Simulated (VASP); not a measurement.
# BP (Imm2) in VASP: notebook, part 2 of 2

VASP 6.6.1. Earlier steps stand in the parts before.

## 3. Single point, LDA (strain +0.0175 x Voigt [0, 0, 0, 0, 1, 0])

File INCAR:

```
SYSTEM = BP
PREC = Accurate ; ENCUT = 520
EDIFF = 1E-6 ; ISMEAR = 0
SIGMA = 0.05 ; LREAL = .FALSE.
LASPH = .TRUE. ; NELM = 100
ALGO = Normal ; ISIF = 2
LWAVE = .FALSE. ; LCHARG = .FALSE.
GGA = CA ; NBANDS = 11
```

File KPOINTS:

```
regular mesh
0
G
  10 10 10
  0 0 0
```

File POSCAR:

```
BP
1.0
    0.0198537500      2.2690000000      2.2690000000
    2.2888537500      0.0000000000      2.2888537500
    2.2690000000      2.2690000000      0.0198537500
B P
1 1
Direct
    0.0000000000      0.0000000000      0.0000000000
    0.7500000000      0.7500000000      0.7500000000
```

Potentials or basis: VASP PAW LDA potentials, release 64 (B, P).

Launch:

```bash
$ cat potpaw_LDA.64/B/POTCAR potpaw_LDA.64/P/POTCAR > POTCAR
$ mpirun -np 1 vasp_std > vasp.out
```

Wall time 10 s (1 thread of Intel Xeon 6975P-C (Granite Rapids), shared host); peak memory 0.15 GiB.

It converged, with:

```yaml
Free_energy: -14.3827 eV
Pressure: -5.3 GPa
Largest_force: 0.117 eV/Å
Band_gap_on_the_k_mesh: 1.14 eV, indirect (least direct gap 3.18 eV)
```

Forces in eV/Å, atoms in the order of the input:
```
B    0.000 -0.117  0.000
P    0.000  0.117  0.000
```

Stress tensor (GPa, compression positive):
```
-5.24  0.00 -3.50
 0.00 -5.29  0.00
-3.50  0.00 -5.24
```

Levels at points of the mesh, in eV from the valence-band top:
```tsv
k point	band 2	band 3	band 4	band 5	band 6	band 7
(0.00, 0.00, 0.00)	-0.04	-0.03	0.00	3.18	3.34	3.54
(0.50, 0.00, 0.00)	-9.04	-1.84	-1.82	3.63	4.52	4.72
(0.00, 0.50, 0.00)	-9.03	-1.72	-1.71	3.87	4.61	4.80
(0.50, 0.50, 0.00)	-8.51	-4.13	-4.13	1.28	1.53	11.95
(0.50, 0.00, 0.50)	-8.51	-4.26	-4.00	1.19	1.62	11.92
```

Caveat: the cell differs from its parent crystal (strain +0.0175 x Voigt [0, 0, 0, 0, 1, 0]). A k mesh can miss the band edges.

## 4. Single point, LDA (strain +0.0125 x Voigt [0, 0, 0, 0, 1, 0])

Changes to INCAR since step 3:

```diff
@@ -7,2 +7,2 @@
 LWAVE = .FALSE. ; LCHARG = .FALSE.
-GGA = CA ; NBANDS = 11
+NBANDS = 11
```

KPOINTS is that of step 3.

File POSCAR:

```
BP
1.0
    0.0141812500      2.2690000000      2.2690000000
    2.2831812500      0.0000000000      2.2831812500
    2.2690000000      2.2690000000      0.0141812500
B P
1 1
Direct
    0.0000000000      0.0000000000      0.0000000000
    0.7500000000      0.7500000000      0.7500000000
```

Launch:

```bash
$ cat potpaw_LDA.64/B/POTCAR potpaw_LDA.64/P/POTCAR > POTCAR
$ mpirun -np 1 vasp_std > vasp.out
```

Run time: 9.6 s. Hardware: 1 thread of Intel Xeon 6975P-C (Granite Rapids), shared host; peak memory 0.14 GiB.

Results (log left out):

| Item | Value |
| --- | --- |
| Free energy | -14.3849 eV |
| Pressure | -5.3 GPa |
| Largest force | 0.084 eV/Å |
| Band gap on the k mesh | 1.16 eV, indirect (least direct gap 3.23 eV) |

Forces in eV/Å, atoms in the order of the input:
```
B    0.000 -0.084  0.000
P    0.000  0.084  0.000
```

Stress tensor (GPa, compression positive):
```
-5.28  0.00 -2.50
 0.00 -5.31  0.00
-2.50  0.00 -5.28
```

Levels at points of the mesh, in eV from the valence-band top:
| k point | band 2 | band 3 | band 4 | band 5 | band 6 | band 7 |
| --- | --- | --- | --- | --- | --- | --- |
| (0.00, 0.00, 0.00) | -0.03 | -0.02 | 0.00 | 3.23 | 3.35 | 3.49 |
| (0.50, 0.00, 0.00) | -9.03 | -1.81 | -1.80 | 3.68 | 4.56 | 4.71 |
| (0.00, 0.50, 0.00) | -9.02 | -1.73 | -1.72 | 3.84 | 4.63 | 4.76 |
| (0.50, 0.50, 0.00) | -8.50 | -4.12 | -4.12 | 1.28 | 1.53 | 11.97 |
| (0.50, 0.00, 0.50) | -8.50 | -4.21 | -4.03 | 1.24 | 1.58 | 11.94 |

Caveat: the cell differs from its parent crystal (strain +0.0125 x Voigt [0, 0, 0, 0, 1, 0]). A k mesh can miss the band edges.

## 5. Single point, LDA (strain +0.0075 x Voigt [0, 0, 0, 0, 1, 0])

File INCAR:

```
SYSTEM = BP
PREC = Accurate
ENCUT = 520
EDIFF = 1E-7
ISMEAR = 0
SIGMA = 0.05
LREAL = .False.
LASPH = .True.
NELM = 80
ALGO = Normal
ISIF = 2
LWAVE = .False.
LCHARG = .False.
NBANDS = 11
```

File KPOINTS:

```
regular mesh
0
Gamma
  10 10 10
  0 0 0
```

File POSCAR:

```
BP
1.0
    0.0085087500      2.2690000000      2.2690000000
    2.2775087500      0.0000000000      2.2775087500
    2.2690000000      2.2690000000      0.0085087500
B P
1 1
Direct
    0.0000000000      0.0000000000      0.0000000000
    0.7500000000      0.7500000000      0.7500000000
```

Launch:

```bash
$ cat potpaw_LDA.64/B/POTCAR potpaw_LDA.64/P/POTCAR > POTCAR
$ mpirun -np 1 vasp_std > vasp.out
```

It took 11 s on 1 thread of Intel Xeon 6975P-C (Granite Rapids), shared host; peak memory 0.15 GiB.

The run converged. Its results:

```yaml
Free_energy: -14.3863 eV
Pressure: -5.3 GPa
Largest_force: 0.050 eV/Å
Band_gap_on_the_k_mesh: 1.17 eV, indirect (least direct gap 3.29 eV)
```

Forces on the atoms (eV/Å):
```
B    0.000 -0.050  0.000
P    0.000  0.050  0.000
```

Stress tensor (GPa, compression positive):
```
-5.31  0.00 -1.50
 0.00 -5.32  0.00
-1.50  0.00 -5.31
```

Levels at points of the mesh, in eV from the valence-band top:
```csv
k point,band 2,band 3,band 4,band 5,band 6,band 7
"(0.00, 0.00, 0.00)",-0.02,-0.01,0.00,3.29,3.37,3.45
"(0.50, 0.00, 0.00)",-9.02,-1.79,-1.78,3.72,4.61,4.69
"(0.00, 0.50, 0.00)",-9.02,-1.74,-1.73,3.82,4.65,4.73
"(0.50, 0.50, 0.00)",-8.50,-4.12,-4.12,1.29,1.54,11.98
"(0.50, 0.00, 0.50)",-8.50,-4.17,-4.06,1.27,1.56,11.96
```

Caveat: the cell differs from its parent crystal (strain +0.0075 x Voigt [0, 0, 0, 0, 1, 0]). A k mesh can miss the band edges.

## 6. Single point, LDA (strain +0.0025 x Voigt [0, 0, 0, 0, 1, 0])

File INCAR:

```
PREC = Accurate
ENCUT = 520
EDIFF = 1E-6
ISMEAR = 0
SIGMA = 0.05
LREAL = False
LASPH = True
NELM = 100
ALGO = Normal
ISIF = 2
LWAVE = False
LCHARG = True
GGA = CA
LELF = True
LVHAR = True
NBANDS = 11
```

File KPOINTS:

```
Automatic mesh
0
Gamma
  10 10 10
```

File POSCAR:

```
BP
1.0
    0.0028362500      2.2690000000      2.2690000000
    2.2718362500      0.0000000000      2.2718362500
    2.2690000000      2.2690000000      0.0028362500
B P
1 1
Direct
    0.0000000000      0.0000000000      0.0000000000
    0.7500000000      0.7500000000      0.7500000000
```

Potentials or basis: VASP PAW LDA potentials, release 64 (B, P).

Launch:

```bash
$ cat potpaw_LDA.64/B/POTCAR potpaw_LDA.64/P/POTCAR > POTCAR
$ mpirun -np 1 vasp_std > vasp.out
```

Wall time 10 s (1 thread of Intel Xeon 6975P-C (Granite Rapids), shared host); peak memory 0.15 GiB.

Results (log left out):

```
Free energy            : -14.3870 eV
Pressure               : -5.3 GPa
Largest force          : 0.017 eV/Å
Band gap on the k mesh : 1.18 eV, indirect (least direct gap 3.35 eV)
```

Forces in eV/Å, atoms in the order of the input:
```
B    0.000 -0.017  0.000
P    0.000  0.017  0.000
```

Stress tensor (GPa, compression positive):
```
-5.32  0.00 -0.50
 0.00 -5.32  0.00
-0.50  0.00 -5.32
```

Levels at points of the mesh, in eV from the valence-band top:
```csv
k point,band 1,band 2,band 3,band 4,band 5,band 6,band 7,band 8
"(0.00, 0.00, 0.00)",-15.39,-0.01,0.00,0.00,3.35,3.38,3.40,7.37
"(0.50, 0.00, 0.00)",-12.05,-9.01,-1.76,-1.76,3.76,4.66,4.68,9.91
"(0.00, 0.50, 0.00)",-12.07,-9.01,-1.74,-1.74,3.79,4.67,4.70,9.93
"(0.50, 0.50, 0.00)",-10.56,-8.49,-4.11,-4.11,1.30,1.55,11.99,11.99
"(0.50, 0.00, 0.50)",-10.56,-8.49,-4.13,-4.09,1.30,1.55,11.99,12.00
```

Caveat: the cell differs from its parent crystal (strain +0.0025 x Voigt [0, 0, 0, 0, 1, 0]).

## 7. Summary

```csv
cell,gap on the mesh (eV),pressure (GPa),largest force (eV/Å)
"a = 3.209, b = 3.217 Å, angles 59.9, 59.8, 59.9°, 2 atoms",1.18,-5.3,0.03
"a = 3.209, b = 3.237 Å, angles 59.7, 59.4, 59.7°, 2 atoms",1.14,-5.3,0.12
"a = 3.209, b = 3.229 Å, angles 59.8, 59.6, 59.8°, 2 atoms",1.16,-5.3,0.08
"a = 3.209, b = 3.221 Å, angles 59.9, 59.8, 59.9°, 2 atoms",1.17,-5.3,0.05
"a = 3.209, b = 3.213 Å, angles 60.0°, 2 atoms",1.18,-5.3,0.02
```

Alike in all rows: task single point; level LDA; potentials or basis VASP PAW LDA potentials, release 64 (B, P); no spin polarisation; k mesh 10 × 10 × 10; cutoff (eV) 520; smearing gaussian 0.05 eV.

Total energies depend on the potentials used, so only differences within one code and one set of settings carry meaning.
